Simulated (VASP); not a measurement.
# CaF3 (I4/mmm) in VASP: relaxation of cell and atoms with PBEsol

Aim: the relaxation of cell and atoms of CaF3 with PBEsol.

Program: VASP 6.6.1. These are calculated values, not measurements. Logs are shortened: lines on timing, memory, paths and dates and some standing lists are left out, and cuts for length are marked.

### Step 1. The cell of the first run

It takes space group I4/mmm (No. 139, tetragonal). The conventional cell has a = 3.877 Å, b = 3.877 Å, c = 6.306 Å, α = 90.00°, β = 90.00°, γ = 90.00°. Ca (site symmetry 4/mmm) has 14 F at 2.50 to 3.15 Å within 3.3 Å. F (site symmetry -4m2) has 4 Ca at 2.50 Å and 10 F at 2.50 to 3.15 Å within 3.3 Å. Within 3.3 Å of F (site symmetry 4/mmm) lie 8 F at 2.50 Å and 6 Ca at 2.74 to 3.15 Å.

### Step 2. Relaxation of cell and atoms, PBEsol, collinear spin

INCAR reads:

```
SYSTEM = CaF3
PREC = Accurate
ENCUT = 600
EDIFF = 1E-6
ISMEAR = 0
SIGMA = 0.1
LREAL = .False.
LASPH = .True.
NELM = 150
ALGO = Normal
ISIF = 3
LWAVE = .False.
LCHARG = .False.
ISPIN = 2
MAGMOM = 0 0.25 0.25 0.61
LORBIT = 11
GGA = PS
IBRION = 2
NSW = 70
EDIFFG = -0.005
KPAR = 4
```

KPOINTS reads:

```
regular mesh
0
Gamma
  16 16 16
  0 0 0
```

POSCAR reads:

```
CaF3
1.0
   -1.9385352861      1.9385352861      3.1530508043
    1.9385352861     -1.9385352861      3.1530508043
    1.9385352861      1.9385352861     -3.1530508043
Ca F
1 3
Direct
    0.0000000000      0.0000000000      0.0000000000
    0.7500000000      0.2500000000      0.5000000000
    0.2500000000      0.7500000000      0.5000000000
    0.5000000000      0.5000000000      0.0000000000
```

Potentials or basis: VASP PAW PBE potentials, release 64 (Ca_sv, F).

Started as:

```sh
$ cat potpaw_PBE.64/Ca_sv/POTCAR potpaw_PBE.64/F/POTCAR > POTCAR
$ mpirun -np 4 vasp_std > vasp.out
```

OUTCAR:

```text
SYSTEM = CaF3
   PREC = Accurate
   ENCUT = 600
   EDIFF = 1E-6
   ISMEAR = 0
   LREAL = .False.
   LASPH = .True.
   NELM = 150
   ISIF = 3
   ISPIN = 2
   LORBIT = 11
   GGA = PS
   IBRION = 2
   NSW = 70
   EDIFFG = -0.005

 ion  position               nearest neighbor table
   1  0.000  0.000  0.000-   2 2.50   3 2.50   2 2.50   3 2.50   2 2.50   3 2.50   2 2.50   3 2.50

   2  0.750  0.250  0.500-   1 2.50   1 2.50   1 2.50   1 2.50
   3  0.250  0.750  0.500-   1 2.50   1 2.50   1 2.50   1 2.50
   4  0.500  0.500  0.000-

  LATTYP: Found a body centered tetragonal cell.
 ALAT       =     3.8770705722
 C/A-ratio  =     1.6265119479

  Lattice vectors:

 A1 = (  -1.9385352861,   1.9385352861,   3.1530508043)
 A2 = (   1.9385352861,  -1.9385352861,   3.1530508043)
 A3 = (   1.9385352861,   1.9385352861,  -3.1530508043)

Analysis of symmetry for initial positions (statically):
=====================================================================
 Subroutine PRICEL returns:
 Original cell was already a primitive cell.

 Routine SETGRP: Setting up the symmetry group for a
 body centered tetragonal supercell.

 Subroutine GETGRP returns: Found 16 space group operations
 (whereof 16 operations were pure point group operations)
 out of a pool of 16 trial point group operations.

The static configuration has the point symmetry D_4h.

Analysis of symmetry for dynamics (positions and initial velocities):
=====================================================================
 Subroutine PRICEL returns:
 Original cell was already a primitive cell.

 Routine SETGRP: Setting up the symmetry group for a
 body centered tetragonal supercell.

 Subroutine GETGRP returns: Found 16 space group operations
 (whereof 16 operations were pure point group operations)
 out of a pool of 16 trial point group operations.

The dynamic configuration has the point symmetry D_4h.

Analysis of structural, dynamic, and magnetic symmetry:
=====================================================================
 Subroutine PRICEL returns:
 Original cell was already a primitive cell.

 Routine SETGRP: Setting up the symmetry group for a
 body centered tetragonal supercell.

 Subroutine GETGRP returns: Found 16 space group operations
 (whereof 16 operations were pure point group operations)
 out of a pool of 16 trial point group operations.

The overall configuration has the point symmetry D_4h.

 Subroutine INISYM returns: Found 16 space group operations
 (whereof 16 operations are pure point group operations),
 and found     1 'primitive' translations

----------------------------------------------------------------------------------------

                                     Primitive cell

  volume of cell :      47.3956

  direct lattice vectors                    reciprocal lattice vectors
    -1.938535286  1.938535286  3.153050804     0.000000000  0.257926695  0.158576576
     1.938535286 -1.938535286  3.153050804     0.257926695  0.000000000  0.158576576
     1.938535286  1.938535286 -3.153050804     0.257926695  0.257926695  0.000000000

  length of vectors
     4.178225399  4.178225399  4.178225399     0.302775016  0.302775016  0.364763431

  position of ions in fractional coordinates (direct lattice)
     0.000000000  0.000000000  0.000000000
     0.750000000  0.250000000  0.500000000
     0.250000000  0.750000000  0.500000000
     0.500000000  0.500000000  0.000000000

  ion indices of the primitive-cell ions
   primitive index   ion index
                 1           1
                 2           2
                 3           3
                 4           4

----------------------------------------------------------------------------------------

 KPOINTS: regular mesh

Automatic generation of k-mesh.
 Grid dimensions read from file:
 generate k-points for:   16   16   16

 Generating k-lattice:

  Cartesian coordinates                     Fractional coordinates (reciprocal lattice)
     0.000000000  0.016120418  0.009911036     0.062500000 -0.000000000  0.000000000
     0.016120418  0.000000000  0.009911036    -0.000000000  0.062500000  0.000000000
     0.016120418  0.016120418  0.000000000     0.000000000  0.000000000  0.062500000

  Length of vectors
     0.018923439  0.018923439  0.022797714

  Shift w.r.t. Gamma in fractional coordinates (k-lattice)
     0.000000000  0.000000000  0.000000000

 Subroutine IBZKPT returns following result:
 ===========================================

 Found    349 irreducible k-points:

 Following reciprocal coordinates:
            Coordinates               Weight
  0.000000  0.000000  0.000000      1.000000
  0.062500  0.000000  0.000000      8.000000
  0.125000  0.000000  0.000000      8.000000
  0.187500  0.000000  0.000000      8.000000
  0.250000  0.000000  0.000000      8.000000
  0.312500  0.000000  0.000000      8.000000
[... 16 lines left out ...]
 -0.125000  0.062500  0.000000     16.000000
 -0.062500  0.062500  0.000000      4.000000
 [... further k-points ...]
   k-points           NKPTS =    349   k-points in BZ     NKDIM =    349   number of bands    NBANDS=     20
   number of dos      NEDOS =    301   number of ions     NIONS =      4
   total plane-waves  NPLWV =  46656
   dimension x,y,z NGX =    36 NGY =   36 NGZ =   36
   dimension x,y,z NGXF=    72 NGYF=   72 NGZF=   72
   ions per type =               1   3
   NGX,Y,Z   is equivalent  to a cutoff of  14.32, 14.32, 14.32 a.u.
   NGXF,Y,Z  is equivalent  to a cutoff of  28.65, 28.65, 28.65 a.u.
 SYSTEM =  CaF3
   PREC   = accura    normal or accurate (medium, high low for compatibility)
   ISTART =      0    job   : 0-new  1-cont  2-samecut
   ICHARG =      2    charge: 1-file 2-atom 10-const
   ISPIN  =      2    spin polarized calculation?
   LNONCOLLINEAR =      F non collinear calculations
   LSORBIT =      F    spin-orbit coupling
   LASPH  =      T    aspherical Exc in radial PAW
   ENCUT  =  600.0 eV  44.10 Ry    6.64 a.u.   8.34  8.34  8.34*2*pi/ulx,y,z
   NELM   =    150;   NELMIN=  2; NELMDL= -5     # of ELM steps
   EDIFF  = 0.1E-05   stopping-criterion for ELM
   LREAL  =      F    real-space projection
   EDIFFG = -.5E-02   stopping-criterion for IOM
   NSW    =     70    number of steps for IOM
   IBRION =      2    ionic relax: 0-MD 1-quasi-New 2-CG
   NFREE  =      1    steps in history (QN), initial steepest desc. (CG)
   ISIF   =      3    stress and relaxation
   ISYM   =      2    0-nonsym 1-usesym 2-fastsym
   POTIM  = 0.5000    time-step for ionic-motion
   TEBEG  =    0.0;   TEEND  =   0.0 temperature during run
   PSTRESS=    0.0 pullay stress
   NELECT =      31.0000    total number of electrons
   NUPDOWN=      -1.0000    fix difference up-down
   EMIN   =  10.00;   EMAX   =-10.00  energy-range for DOS
   EFERMI =   0.00;   METHOD = LEGACY
   ISMEAR =     0;   SIGMA  =   0.10  broadening in eV -4-tet -1-fermi 0-gaus
   EFERMI_NEDOS =   21; number of points for ismear=-14 and -15
   IALGO  =     38    algorithm
   IMIX   =      4    mixing-type and parameters
     AMIX     =   0.40;   BMIX     =  1.00
     AMIX_MAG =   1.60;   BMIX_MAG =  1.00
  volume/ion in A,a.u.               =      11.85        79.96
  Fermi-wavevector in a.u.,A,eV,Ry     =   1.421072  2.685436 27.476207  2.019444
  Thomas-Fermi vector in A             =   2.541920
   LORBIT       =     11    0 simple, 1 ext, 2 COOP (PROOUT), +10 PAW based schemes
   GGA     = PS    functional components
   LHFCALC =     F    Hartree Fock is set to
   AEXX    =    0.0000 exact exchange contribution
   IVDW    =     0    specifies the selected vdW correction
   LEPSILON=     F    determine dielectric tensor
   LRPA    =     F    only Hartree local field effects (RPA)
 conjugate gradient relaxation of ions
 spin polarized calculation
 Gauss-broadening in eV      SIGMA  =   0.10
  energy-cutoff  :      600.00
  volume of cell :       47.40
 maximum number of plane-waves:      1613
 NGX is ok and might be reduce to    36

--------------------------------------- Ionic step        1  -------------------------------------------

 number of electron      30.9999990 magnetization       0.9999804

 Free energy of the ion-electron system (eV)
  ---------------------------------------------------
  ext. energy  EPLUGINS =         0.00000000
  ---------------------------------------------------
  free energy    TOTEN  =       -18.84203636 eV

  energy without entropy =      -18.82043128  energy(sigma->0) =      -18.83123382

------------------------ aborting loop because EDIFF is reached ----------------------------------------

  FORCE on cell =-STRESS in cart. coord.  units (eV):
  Direction    XX          YY          ZZ          XY          YZ          ZX
  --------------------------------------------------------------------------------------
  -------------------------------------------------------------------------------------
  Total       -1.4087655     -1.4087655     -1.4422128      0.0000000      0.0000000      0.0000000
  in kB      -47.6223595    -47.6223595    -48.7530230      0.0000000      0.0000000      0.0000000
  external PRESSURE =     -47.9992473 kB  Pullay stress =       0.0000000 kB
[... 291 lines left out ...]
--------------------------------------- Ionic step        9  -------------------------------------------

 number of electron      30.9999998 magnetization       1.0000000

 Free energy of the ion-electron system (eV)
  ---------------------------------------------------
  ext. energy  EPLUGINS =         0.00000000
  ---------------------------------------------------
  free energy    TOTEN  =       -18.88977937 eV

  energy without entropy =      -18.86981656  energy(sigma->0) =      -18.87979797

 E-fermi :  -0.1257     XC(G=0): -10.9712

 val. band max:       -0.1263196894   @ k =  -0.0625   0.0625   0.0625
 cond. band min:      -0.1244588544   @ k =   0.2500   0.2500   0.0625
 fundamental gap:      0.0018608350
 Fermi energy:        -0.1257461893

 spin component 1

 k-point     1 :       0.0000    0.0000    0.0000
  band No.  band energies     occupation
      1     -36.6118      1.00000
      2     -21.5947      1.00000
      3     -19.9309      1.00000
      4     -19.9137      1.00000
      5     -17.6432      1.00000
      6     -17.6305      1.00000
[... 541 lines left out ...]
     19       8.7934      0.00000
     20       9.5323      0.00000

 [... further k-points ...]

 spin component 2

 k-point     1 :       0.0000    0.0000    0.0000
  band No.  band energies     occupation
      1     -36.6136      1.00000
      2     -20.9416      1.00000
      3     -19.5189      1.00000
      4     -19.1974      1.00000
      5     -17.6451      1.00000
      6     -17.6336      1.00000
[... 541 lines left out ...]
     19       8.8925      0.00000
     20       9.5993      0.00000

 [... further k-points ...]
[... 5 lines left out ...]
  --------------------------------------------------------------------------------------
  -------------------------------------------------------------------------------------
  Total       -0.0157669     -0.0157669     -0.0138366      0.0000000      0.0000000      0.0000000
  in kB       -0.5686633     -0.5686633     -0.4990457      0.0000000      0.0000000      0.0000000
  external PRESSURE =      -0.5454574 kB  Pullay stress =       0.0000000 kB
[... 19 lines left out ...]
  FREE ENERGIE OF THE ION-ELECTRON SYSTEM (eV)
  ---------------------------------------------------
  free  energy   TOTEN  =       -18.8897793710 eV

  energy  without entropy=      -18.8698165640  energy(sigma->0) =      -18.87979797

 reached required accuracy - stopping structural energy minimisation

 total charge

# of ion       s       p       d       tot
------------------------------------------
    1        2.013   5.854   0.182   8.049
    2        1.736   4.299   0.000   6.035
    3        1.736   4.299   0.000   6.035
    4        1.748   4.175   0.000   5.923
--------------------------------------------------
tot          7.232  18.627   0.182  26.041

 magnetization (x)

# of ion       s       p       d       tot
------------------------------------------
    1       -0.001   0.001  -0.004  -0.004
    2        0.001   0.214   0.000   0.215
    3        0.001   0.214   0.000   0.215
    4        0.002   0.494   0.000   0.497
--------------------------------------------------
tot          0.003   0.923  -0.004   0.922
```

Run time: 8.2 min. Hardware: 4 MPI ranks of Intel Xeon 6975P-C (Granite Rapids), shared host; peak memory 0.73 GiB.

What came out:

```
Free energy                                           : -18.8898 eV
Relaxed volume                                        : 11.11 Å³/atom
Relaxed cell                                          : a = 4.096 Å, b = 4.096 Å, c = 4.096 Å, α = 124.95°, β = 124.95°, γ = 81.62°
Space group after relaxing (to 0.1 Å)                 : I4/mmm (No. 139)
Energy gained by relaxing                             : 11.9 meV/atom
Ionic steps                                           : 9
Pressure after relaxing                               : -0.1 GPa
Band gap on the k mesh                                : zero (filled and empty bands overlap)
Net moment                                            : 1.00 μB per cell
Site moments                                          : Ca -0.00; F +0.21, +0.50 (each value once) μB
Valence electrons inside the program's atomic spheres : Ca 8.05; F 6.04, 5.92 (each value once)
```

The path:
| step | energy change (eV) | largest force (eV/Å) | pressure (GPa) | volume (Å³) |
| --- | --- | --- | --- | --- |
| 1 | 0.0000 | 0.0000 | -4.80 | 47.40 |
| 2 | -0.0455 | 0.0000 | -1.14 | 45.00 |
| 3 | -0.0475 | 0.0000 | 0.05 | 44.38 |
| 4 | -0.0475 | 0.0000 | -0.05 | 44.44 |
| 5 | -0.0476 | 0.0000 | -0.06 | 44.44 |
| 6 | -0.0477 | 0.0000 | -0.05 | 44.43 |
| 7 | -0.0477 | 0.0000 | -0.05 | 44.41 |
| 8 | -0.0477 | 0.0000 | -0.05 | 44.42 |
| 9 | -0.0477 | 0.0000 | -0.05 | 44.42 |

Final structure:
```xyz
4
Lattice="-1.8927 1.8927 3.1000 1.8927 -1.8927 3.1000 1.8927 1.8927 -3.1000" Properties=species:S:1:pos:R:3 pbc="T T T"
Ca    0.0000    0.0000    0.0000
F     0.0000    1.8927    1.5500
F     1.8927    0.0000    1.5500
F     0.0000    0.0000    3.1000
```

Caveat: the PAW data sets were made with another functional, which shifts forces and pressure a little.
